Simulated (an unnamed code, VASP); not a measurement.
## HfB2: VASP beside the unnamed code

INCAR

```
SYSTEM = HfB2
PREC = Accurate ; ENCUT = 500
EDIFF = 1E-6 ; ISMEAR = 0
SIGMA = 0.1 ; LREAL = .False.
LASPH = .True. ; NELM = 120
ALGO = Normal ; ISIF = 2
LWAVE = .False. ; LCHARG = .False.
GGA = CA ; NBANDS = 15
GGA_COMPAT = .False.
```

KPOINTS

```
Automatic mesh
0
Gamma
  6 6 6
  0 0 0
```

File POSCAR:

```
HfB2
1.0
    3.1400000000      0.0000000000      0.0000000000
   -1.5700000000      2.7193197679      0.0000000000
    0.0000000000      0.0000000000      3.4800000000
Hf B
1 2
Direct
    0.0000000000      0.0000000000      0.0000000000
    0.3333333333      0.6666666667      0.5000000000
    0.6666666667      0.3333333333      0.5000000000
```

Input for the unnamed code:

```yaml
crystal:
  lattice:
    - [3.14, 0.0, 0.0]
    - [-1.57, 2.7193197679, 0.0]
    - [0.0, 0.0, 3.48]
  atoms:
    - { symbol: Hf, position: [0.0, 0.0, 0.0] }
    - { symbol: B, position: [0.3333333333, 0.6666666667, 0.5] }
    - { symbol: B, position: [0.6666666667, 0.3333333333, 0.5] }
basis:
  ecutwfc: 420
kpoints:
  mp_grid: { grid: [6, 6, 6] }
hamiltonian:
  xc: lda
scf:
  occupations: { method: gaussian, width: 0.1 }
output:
  forces: true
  stress: true
  eigenvalues: true
```

Alike in both runs: task single point; functional LDA; k mesh 6 × 6 × 6; occupations gaussian, width 0.1 eV; no spin polarisation.

|  | VASP | unnamed code |
| --- | --- | --- |
| version | VASP 6.6.1 | unnamed code |
| potentials or method | VASP PAW LDA potentials, release 64 (Hf_pv, B) | scalar-relativistic, plane waves, PAW |
| plane-wave cutoff (eV) | 500 | 420 |
| valence electrons in the cell | 16 | 32 |

The unnamed code gave:

* gap on the k mesh at the Fermi level (eV): none
* pressure (GPa): -9.9
* traceless stress, the component that is largest in VASP (GPa): -1.92

**Question.** Which values does VASP return?

**Answer.** gap on the k mesh at the Fermi level (eV): none; pressure (GPa): -9.5; traceless stress, the component that is largest in VASP (GPa): -1.69.

LDA's correlation is that of Perdew and Zunger in VASP and of Perdew and Wang (1992) in the unnamed code. A gap of «none» marks a metal or a gap that the smearing closes. VASP's potentials hold 16 valence electrons a cell and the unnamed code's 32, so a difference there can come from the potentials and not from the codes.

The k mesh is coarse, so the values compare programs but aren't converged. Neither program's run includes spin-orbit coupling.

Cost of the runs:

|  | VASP | unnamed code |
| --- | --- | --- |
| wall time | not given | 1.2 s |
| run on | 1 core | 1 thread |
| processor | Intel Xeon 8259CL | Intel Xeon at 2.7 GHz |
| launch command | `mpirun -np 1 vasp_std > vasp.out` | `dft run input.yaml --threads 1 --pin off --max-ram 3072MiB --backend cpu --events-out ev --progress --plain --runs-dir out` |

Each time is that of a single run on a shared host, so it is rough. A time includes anything else that the run computed. The unnamed code was a development build. These times show the scale of the cost.
